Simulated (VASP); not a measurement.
# Na15Cl16 (a cell with a defect) in VASP: a series of runs

Na15Cl16 (a cell with a defect) is run at these levels: PBE; tasks: single point.

All numbers are computed with VASP 6.6.1; they aren't measurements. Logs are shortened: lines on timing, memory, paths and dates and some standing lists are left out, and cuts for length are marked.

## Step 1: The cell of the first run

The cell holds a defect, 31 atoms: a = 9.863 Å, b = 9.863 Å, c = 9.863 Å, α = 109.47°, β = 109.47°, γ = 109.47°.

## Step 2: Single point, PBE

INCAR

```
PREC = Accurate
ENCUT = 520
EDIFF = 1E-6
ISMEAR = 0
SIGMA = 0.02
LREAL = Auto
LASPH = T
NELM = 80
ALGO = Normal
ISIF = 2
LWAVE = F
LCHARG = F
GGA = PE
NELECT = 218.0
NBANDS = 130
KPAR = 2
```

KPOINTS

```
Automatic mesh
0
Gamma
  2 2 2
  0.5 0.5 0.5
```

POSCAR

```
Na15Cl16
1.0
   -5.6941867572     -5.6941867572      5.6941867572
    5.6941867572     -5.6941867572     -5.6941867572
    5.6941867572      5.6941867572      5.6941867572
Na Cl
15 16
Direct
    0.2094430778      0.7499999881      0.0405569768
    0.5085755216      0.5089579291      0.0040895216
    0.2465229997      0.4958728297      0.2496283597
    0.0048683862      0.5089579291      0.5003824289
    0.7529006657      0.7499999881      0.4970992559
    0.4991604809      0.7499999881      0.7508394407
    0.0003716949      0.0041272795      0.0034770549
    0.7450662721      0.2500581840      0.0049918454
    0.5056183829      0.2529823944      0.2473639450
    0.2450080335      0.2499417495      0.5049336495
    0.0026360217      0.2470177147      0.7443816265
    0.7462444913      0.4958728297      0.7493498513
    0.7496175805     -0.0089579956      0.2451315806
    0.5006501581      0.0041272795      0.5037555181
    0.2459104451     -0.0089579078      0.7414244000
    0.2604150625      0.7499999881      0.5045681012
    0.0023674144      0.7499999881      0.7588524375
    0.5023331025      0.5025218037      0.5001886347
    0.2504146880      0.5003664477      0.7499516932
   -0.0155874761      0.4677013792     -0.0167110782
    0.7454319082      0.7500000759     -0.0104150079
    0.4911474841      0.7499999881      0.2476326401
   -0.0025869366      0.0036963136      0.5062831837
    0.7522564121      0.2500000546      0.4977436851
    0.4985017389      0.2500000546      0.7514983583
    0.2522563908      0.2500000546     -0.0022563363
   -0.0014982824      0.2500000546      0.2514983370
    0.7437167379      0.4963036199      0.2525868155
    0.7498112869     -0.0025218702      0.7476668191
    0.5000482284     -0.0003665141     -0.0004148090
    0.2667111327      0.0322986421      0.2655874429
```

Potentials or basis: VASP PAW PBE potentials, release 64 (Na_pv, Cl).

Started as:

```sh
> cat potpaw_PBE.64/Na_pv/POTCAR potpaw_PBE.64/Cl/POTCAR > POTCAR
> mpirun -np 2 vasp_std > vasp.out
```

OUTCAR:

```text
PREC = Accurate
   ENCUT = 520
   EDIFF = 1E-6
   ISMEAR = 0
   LREAL = Auto
   LASPH = T
   NELM = 80
   ISIF = 2
   GGA = PE
   NELECT = 218.0

 ion  position               nearest neighbor table
   1  0.209  0.750  0.041-  31 2.64  20 2.64
   2  0.509  0.509  0.004-
   3  0.247  0.496  0.250-
   4  0.005  0.509  0.500-
   5  0.753  0.750  0.497-
   6  0.499  0.750  0.751-
   7  0.000  0.004  0.003-
   8  0.745  0.250  0.005-
   9  0.506  0.253  0.247-  28 2.71  31 2.73
  10  0.245  0.250  0.505-
  11  0.003  0.247  0.744-  23 2.71  20 2.73
  12  0.746  0.496  0.749-
  13  0.750  0.991  0.245-
  14  0.501  0.004  0.504-
  15  0.246  0.991  0.741-
  16  0.260  0.750  0.505-
  17  0.002  0.750  0.759-
  18  0.502  0.503  0.500-
  19  0.250  0.500  0.750-
  20  0.984  0.468  0.983-   1 2.64  11 2.73
  21  0.745  0.750  0.990-
  22  0.491  0.750  0.248-
  23  0.997  0.004  0.506-  11 2.71
  24  0.752  0.250  0.498-
  25  0.499  0.250  0.751-
  26  0.252  0.250  0.998-
  27  0.999  0.250  0.251-
  28  0.744  0.496  0.253-   9 2.71
  29  0.750  0.997  0.748-
  30  0.500  1.000  1.000-
  31  0.267  0.032  0.266-   1 2.64   9 2.73

  LATTYP: Found a body centered cubic cell.
 ALAT       =    11.3883735144

  Lattice vectors:

 A1 = (  -5.6941867572,  -5.6941867572,   5.6941867572)
 A2 = (   5.6941867572,  -5.6941867572,  -5.6941867572)
 A3 = (   5.6941867572,   5.6941867572,   5.6941867572)

Analysis of symmetry for initial positions (statically):
=====================================================================
 Subroutine PRICEL returns:
 Original cell was already a primitive cell.

 Routine SETGRP: Setting up the symmetry group for a
 body centered cubic supercell.

 Subroutine GETGRP returns: Found  4 space group operations
 (whereof  1 operations were pure point group operations)
 out of a pool of 48 trial point group operations.

The static configuration has the point symmetry C_1 .
[... 144 lines left out ...]
   ICHARG =      2    charge: 1-file 2-atom 10-const
   ISPIN  =      1    spin polarized calculation?
   LNONCOLLINEAR =      F non collinear calculations
   LSORBIT =      F    spin-orbit coupling
   LASPH  =      T    aspherical Exc in radial PAW
   ENCUT  =  520.0 eV  38.22 Ry    6.18 a.u.  18.34 18.34 18.34*2*pi/ulx,y,z
   NELM   =     80;   NELMIN=  2; NELMDL= -5     # of ELM steps
   EDIFF  = 0.1E-05   stopping-criterion for ELM
   LREAL  =      T    real-space projection
   EDIFFG = 0.1E-04   stopping-criterion for IOM
   NSW    =      0    number of steps for IOM
   IBRION =     -1    ionic relax: 0-MD 1-quasi-New 2-CG
   NFREE  =      0    steps in history (QN), initial steepest desc. (CG)
   ISIF   =      2    stress and relaxation
   ISYM   =      2    0-nonsym 1-usesym 2-fastsym
   POTIM  = 0.5000    time-step for ionic-motion
   TEBEG  =    0.0;   TEEND  =   0.0 temperature during run
   PSTRESS=    0.0 pullay stress
   NELECT =     218.0000    total number of electrons
   NUPDOWN=      -1.0000    fix difference up-down
   EMIN   =  10.00;   EMAX   =-10.00  energy-range for DOS
   EFERMI =   0.00;   METHOD = LEGACY
   ISMEAR =     0;   SIGMA  =   0.02  broadening in eV -4-tet -1-fermi 0-gaus
   EFERMI_NEDOS =   21; number of points for ismear=-14 and -15
   IALGO  =     38    algorithm
   IMIX   =      4    mixing-type and parameters
     AMIX     =   0.40;   BMIX     =  1.00
     AMIX_MAG =   1.60;   BMIX_MAG =  1.00
  volume/ion in A,a.u.               =      23.82       160.76
  Fermi-wavevector in a.u.,A,eV,Ry     =   1.090039  2.059875 16.166233  1.188185
  Thomas-Fermi vector in A             =   2.226255
   LORBIT       =      0    0 simple, 1 ext, 2 COOP (PROOUT), +10 PAW based schemes
   GGA     = PE    functional components
   LHFCALC =     F    Hartree Fock is set to
   AEXX    =    0.0000 exact exchange contribution
   IVDW    =     0    specifies the selected vdW correction
   LEPSILON=     F    determine dielectric tensor
   LRPA    =     F    only Hartree local field effects (RPA)
 non-spin polarized calculation
 Gauss-broadening in eV      SIGMA  =   0.02
  energy-cutoff  :      520.00
  volume of cell :      738.51
 maximum number of plane-waves:     19929
 NGX is ok and might be reduce to    80

 number of electron     217.9999989 magnetization

 Free energy of the ion-electron system (eV)
  ---------------------------------------------------
  ext. energy  EPLUGINS =         0.00000000
  ---------------------------------------------------
  free energy    TOTEN  =      -103.11561891 eV

  energy without entropy =     -103.11561891  energy(sigma->0) =     -103.11561891

 E-fermi :  -0.9048     XC(G=0):  -7.9520

 val. band max:       -1.0151122072   @ k =   0.2500   0.2500   0.2500
 cond. band min:       4.6134897175   @ k =  -0.2500   0.2500   0.2500
 fundamental gap:      5.6286019247
 Fermi energy:        -0.9047807728

 k-point     1 :       0.2500    0.2500    0.2500
  band No.  band energies     occupation
      1     -22.2040      2.00000
      2     -22.2040      2.00000
      3     -22.1905      2.00000
      4     -22.1090      2.00000
      5     -22.1060      2.00000
      6     -22.1050      2.00000
[... 361 lines left out ...]
    120       6.8049      0.00000
    121       7.1116      0.00000
 [bands above 121 left out]

------------------------ aborting loop because EDIFF is reached ----------------------------------------

  FORCE on cell =-STRESS in cart. coord.  units (eV):
  Direction    XX          YY          ZZ          XY          YZ          ZX
  --------------------------------------------------------------------------------------
  -------------------------------------------------------------------------------------
  Total        6.5489058      6.5489058      5.3357995     -0.5922211      0.0000000      0.0000000
  in kB       14.2077143     14.2077143     11.5759055     -1.2848113      0.0000000      0.0000000
  external PRESSURE =      13.3304447 kB  Pullay stress =       0.0000000 kB

 VOLUME and BASIS-vectors are now :
 -----------------------------------------------------------------------------
  energy-cutoff  :      520.00
  volume of cell :      738.51
      direct lattice vectors                 reciprocal lattice vectors
    -5.694186757 -5.694186757  5.694186757     0.000000000 -0.087808852  0.087808852
     5.694186757 -5.694186757 -5.694186757     0.087808852 -0.087808852  0.000000000
     5.694186757  5.694186757  5.694186757     0.087808852  0.000000000  0.087808852

 POSITION                                       TOTAL-FORCE (eV/Angst)
 -----------------------------------------------------------------------------------
      3.30897     -5.23231     -2.84709        -0.258804     -0.258804      0.000000
      0.02546     -5.77074      0.02111        -0.004095      0.010064      0.008315
      2.84127     -2.80591      0.00159         0.028607     -0.004749     -0.023912
      5.71965     -0.07655     -0.02111        -0.004095      0.010064     -0.008315
      2.81406     -5.72722      2.84709         0.007234      0.007234      0.000000
      5.70375     -2.83753      2.84709         0.004883      0.004883      0.000000
[... 23 lines left out ...]
      8.53656     -2.84764      2.84709         0.019471      0.026828     -0.000000
      0.17752     -0.19031      2.84709        -0.061142      0.057348     -0.000000
 -----------------------------------------------------------------------------------
    total drift:                                0.005540     -0.006294     -0.002584

  FREE ENERGIE OF THE ION-ELECTRON SYSTEM (eV)
  ---------------------------------------------------
  free  energy   TOTEN  =      -103.1156189099 eV

  energy  without entropy=     -103.1156189099  energy(sigma->0) =     -103.11561891
```

stdout:

```text
POSCAR found type information on POSCAR NaCl
 POSCAR found :  2 types and      31 ions
 scaLAPACK will be used
 LDA part: xc-table for (Slater+PW92), standard interpolation
 POSCAR, INCAR and KPOINTS ok, starting setup
 FFT: planning ... GRIDC
 FFT: planning ... GRID_SOFT
 FFT: planning ... GRID
 WAVECAR not read
 entering main loop
 the old and the new charge density differ
 old charge density:   217.00000 new  218.00000
BRMIX: very serious problems
 the old and the new charge density differ
 old charge density:   217.00000 new  218.00000
    0.885E+00
```

Run time: 5.3 min. Hardware: 2 MPI ranks of Intel Xeon 6975P-C (Granite Rapids), shared host; peak memory 0.98 GiB.

Results:

| Quantity | Value |
| --- | --- |
| Free energy | -103.1156 eV |
| Largest force | 0.366 eV/Å |

Forces in eV/Å, atoms in the order of the input:
```
Na  -0.259 -0.259  0.000
Na  -0.004  0.010  0.008
Na   0.029 -0.005 -0.024
Na  -0.004  0.010 -0.008
Na   0.007  0.007  0.000
Na   0.005  0.005  0.000
Na  -0.005  0.029  0.024
Na   0.006 -0.016  0.000
Na   0.023  0.034  0.000
Na  -0.016  0.006  0.000
Na   0.034  0.023  0.000
Na   0.029 -0.005  0.024
Na   0.010 -0.004  0.008
Na  -0.005  0.029 -0.024
Na   0.010 -0.004 -0.008
Cl   0.019  0.019  0.030
Cl  -0.004 -0.004 -0.018
Cl   0.004  0.015  0.000
Cl   0.027  0.019  0.000
Cl   0.057 -0.061  0.000
Cl   0.019  0.019 -0.030
Cl  -0.004 -0.004  0.018
Cl   0.017 -0.001  0.000
Cl   0.011  0.011  0.000
Cl   0.006  0.006  0.000
Cl   0.011  0.011  0.000
Cl   0.006  0.006  0.000
Cl  -0.001  0.017  0.000
Cl   0.015  0.004  0.000
Cl   0.019  0.027  0.000
Cl  -0.061  0.057  0.000
```

Caveat: the cell carries a net charge on a neutralising background, which shifts energy and pressure; the cell is charged against a uniform background, so pressure and absolute levels hang on convention.

## Step 3: Single point, PBE

INCAR

```
SYSTEM = Na15Cl16
ALGO = Normal
EDIFF = 1E-6
ENCUT = 520
GGA = PE
ISIF = 2
ISMEAR = 0
KPAR = 2
LASPH = .True.
LCHARG = .False.
LREAL = Auto
LWAVE = .False.
NBANDS = 130
NELECT = 218.0
NELM = 100
PREC = Accurate
SIGMA = 0.02
```

KPOINTS is that of step 2.

POSCAR

```
Na15Cl16
1.0
   -5.6941867572     -5.6941867572      5.6941867572
    5.6941867572     -5.6941867572     -5.6941867572
    5.6941867572      5.6941867572      5.6941867572
Na Cl
15 16
Direct
    0.1683741754      0.7499999881      0.0816258791
    0.5073187135      0.5107667037      0.0045248779
    0.2481099690      0.4917176270      0.2499711655
    0.0062418044      0.5107667037      0.5034480115
    0.7520512907      0.7499999881      0.4979486309
    0.4990380754      0.7499999881      0.7509618462
    0.0000288891      0.0082823943      0.0018899977
    0.7410291724      0.2468003000      0.0057710612
    0.5088304307      0.2539586532      0.2451281561
    0.2442288178      0.2531996335      0.5089707492
    0.0048717229      0.2460412803      0.7411694909
    0.7417463951      0.4917176270      0.7436075915
    0.7465519101     -0.0107667701      0.2437580745
    0.5063924179      0.0082823943      0.5082535265
    0.2454750888     -0.0107667701      0.7426812959
    0.2567282322      0.7499999881      0.4974574282
    0.0028229668      0.7499999881      0.7639750302
    0.5035901740      0.5049062531      0.5013160126
    0.2521540935      0.4993401378      0.7471859778
   -0.0262017223      0.4496167072     -0.0241815040
    0.7525424934      0.7499999881     -0.0067283533
    0.4860249792      0.7499999881      0.2471770000
   -0.0037384619      0.0007339064      0.5044723018
    0.7528887237      0.2500000546      0.4971113735
    0.4977349042      0.2499999668      0.7522651052
    0.2528887024      0.2500000546     -0.0028886478
   -0.0022651171      0.2499999668      0.2522650839
    0.7455276198      0.4992661149      0.2537384286
    0.7486839968     -0.0049062318      0.7464097476
    0.5028139438      0.0006598835     -0.0021541267
    0.2741816464      0.0503834019      0.2762018646
```

Potentials or basis: VASP PAW PBE potentials, release 64 (Na_pv, Cl).

Started as:

```sh
> cat potpaw_PBE.64/Na_pv/POTCAR potpaw_PBE.64/Cl/POTCAR > POTCAR
> mpirun -np 2 vasp_std > vasp.out
```

OUTCAR:

```text
SYSTEM = Na15Cl16
   EDIFF = 1E-6
   ENCUT = 520
   GGA = PE
   ISIF = 2
   ISMEAR = 0
   LASPH = .True.
   LREAL = Auto
   NELECT = 218.0
   NELM = 100
   PREC = Accurate

 ion  position               nearest neighbor table
   1  0.168  0.750  0.082-  20 2.52  31 2.52
   2  0.507  0.511  0.005-
   3  0.248  0.492  0.250-
   4  0.006  0.511  0.503-
   5  0.752  0.750  0.498-
   6  0.499  0.750  0.751-
   7  0.000  0.008  0.002-
[... 632 lines left out ...]
  -------------------------------------------------------------------------------------
  Total        7.9745531      7.9745531      4.8340453     -1.5511583      0.0000000      0.0000000
  in kB       17.3006263     17.3006263     10.4873601     -3.3652055      0.0000000      0.0000000
  external PRESSURE =      15.0295376 kB  Pullay stress =       0.0000000 kB

 VOLUME and BASIS-vectors are now :
 -----------------------------------------------------------------------------
  energy-cutoff  :      520.00
  volume of cell :      738.51
      direct lattice vectors                 reciprocal lattice vectors
    -5.694186757 -5.694186757  5.694186757     0.000000000 -0.087808852  0.087808852
     5.694186757 -5.694186757 -5.694186757     0.087808852 -0.087808852  0.000000000
     5.694186757  5.694186757  5.694186757     0.087808852  0.000000000  0.087808852

 POSITION                                       TOTAL-FORCE (eV/Angst)
 -----------------------------------------------------------------------------------
      3.77668     -4.76460     -2.84709        -0.305132     -0.305132     -0.000000
      0.04540     -5.77140      0.00613        -0.003693      0.002466      0.003111
      2.81053     -2.78933      0.03624         0.025106      0.006464     -0.016023
      5.73959     -0.07722     -0.00613        -0.003693      0.002466     -0.003111
      2.82373     -5.71755      2.84709         0.006859      0.006859     -0.000000
      5.70514     -2.83614      2.84709         0.005227      0.005227     -0.000000
[... 23 lines left out ...]
      2.82256      2.81505      8.54128         0.023615      0.014808      0.000000
      0.29840     -0.27539      2.84709        -0.013012      0.043865     -0.000000
 -----------------------------------------------------------------------------------
    total drift:                               -0.000555     -0.002627      0.006925

  FREE ENERGIE OF THE ION-ELECTRON SYSTEM (eV)
  ---------------------------------------------------
  free  energy   TOTEN  =      -102.7891521215 eV

  energy  without entropy=     -102.7891521215  energy(sigma->0) =     -102.78915212
```

OSZICAR:

```text
N       E                     dE             d eps       ncg     rms          rms(c)
DAV:   1     0.257742522034E+04    0.25774E+04   -0.10077E+05   780   0.174E+03
DAV:   2     0.338073411669E+03   -0.22394E+04   -0.21678E+04   844   0.458E+02
DAV:   3    -0.769571552589E+02   -0.41503E+03   -0.40961E+03   862   0.201E+02
DAV:   4    -0.105517733741E+03   -0.28561E+02   -0.28354E+02   888   0.508E+01
DAV:   5    -0.106666147038E+03   -0.11484E+01   -0.11464E+01  1024   0.108E+01    0.890E+00
DAV:   6    -0.102913636917E+03    0.37525E+01   -0.77354E+00   888   0.619E+00    0.655E+00
DAV:   7    -0.102686354303E+03    0.22728E+00   -0.18584E+00  1024   0.323E+00    0.460E+00
DAV:   8    -0.102789214606E+03   -0.10286E+00   -0.21432E-01   856   0.166E+00    0.121E+00
DAV:   9    -0.102784533265E+03    0.46813E-02   -0.17266E-02  1016   0.442E-01    0.395E-01
DAV:  10    -0.102787188906E+03   -0.26556E-02   -0.35580E-03   856   0.165E-01    0.163E-01
DAV:  11    -0.102789244683E+03   -0.20558E-02   -0.32131E-03   840   0.168E-01    0.111E-01
DAV:  12    -0.102789149476E+03    0.95207E-04   -0.18634E-04   984   0.541E-02    0.658E-02
DAV:  13    -0.102789143929E+03    0.55476E-05   -0.13264E-04   848   0.253E-02    0.258E-02
DAV:  14    -0.102789148670E+03   -0.47414E-05   -0.26433E-05   920   0.184E-02    0.132E-02
DAV:  15    -0.102789152763E+03   -0.40926E-05   -0.15680E-05   800   0.108E-02    0.803E-03
DAV:  16    -0.102789152121E+03    0.64131E-06   -0.58317E-06   760   0.806E-03
   1 F= -.10278915E+03 E0= -.10278915E+03  d E =-.300686E-38
```

stdout:

```text
POSCAR found type information on POSCAR NaCl
 POSCAR found :  2 types and      31 ions
 scaLAPACK will be used
 LDA part: xc-table for (Slater+PW92), standard interpolation
 POSCAR, INCAR and KPOINTS ok, starting setup
 FFT: planning ... GRIDC
 FFT: planning ... GRID_SOFT
 FFT: planning ... GRID
 WAVECAR not read
 entering main loop
 the old and the new charge density differ
 old charge density:   217.00000 new  218.00000
BRMIX: very serious problems
 the old and the new charge density differ
 old charge density:   217.00000 new  218.00000
    0.890E+00
```

Run time: 4.7 min. Hardware: 2 MPI ranks of Intel Xeon 6975P-C (Granite Rapids), shared host; peak memory 0.99 GiB.

Results:

```yaml
Free_energy: -102.7892 eV
Largest_force: 0.432 eV/Å
```

Forces in eV/Å, atoms in the order of the input:
```
Na  -0.305 -0.305  0.000
Na  -0.004  0.002  0.003
Na   0.025  0.006 -0.016
Na  -0.004  0.002 -0.003
Na   0.007  0.007  0.000
Na   0.005  0.005  0.000
Na   0.006  0.025  0.016
Na   0.011  0.001  0.000
Na   0.016  0.022  0.000
Na   0.001  0.011  0.000
Na   0.022  0.016  0.000
Na   0.025  0.006  0.016
Na   0.002 -0.004  0.003
Na   0.006  0.025 -0.016
Na   0.002 -0.004 -0.003
Cl   0.012  0.012  0.045
Cl   0.015  0.015  0.025
Cl   0.004  0.002  0.000
Cl   0.015  0.024  0.000
Cl   0.044 -0.013  0.000
Cl   0.012  0.012 -0.045
Cl   0.015  0.015 -0.025
Cl   0.015  0.005  0.000
Cl   0.004  0.004  0.000
Cl   0.013  0.013  0.000
Cl   0.004  0.004  0.000
Cl   0.013  0.013  0.000
Cl   0.005  0.015  0.000
Cl   0.002  0.004  0.000
Cl   0.024  0.015  0.000
Cl  -0.013  0.044  0.000
```

Levels at points of the mesh, in eV from the Fermi level:
```tsv
k point	band 107	band 108	band 109	band 110	band 111	band 112
(0.25, 0.25, 0.25)	-0.25	-0.21	-0.18	6.11	6.21	6.28
```

Caveat: the cell carries a net charge on a neutralising background, which shifts energy and pressure; the cell is charged against a uniform background, so pressure and absolute levels hang on convention.
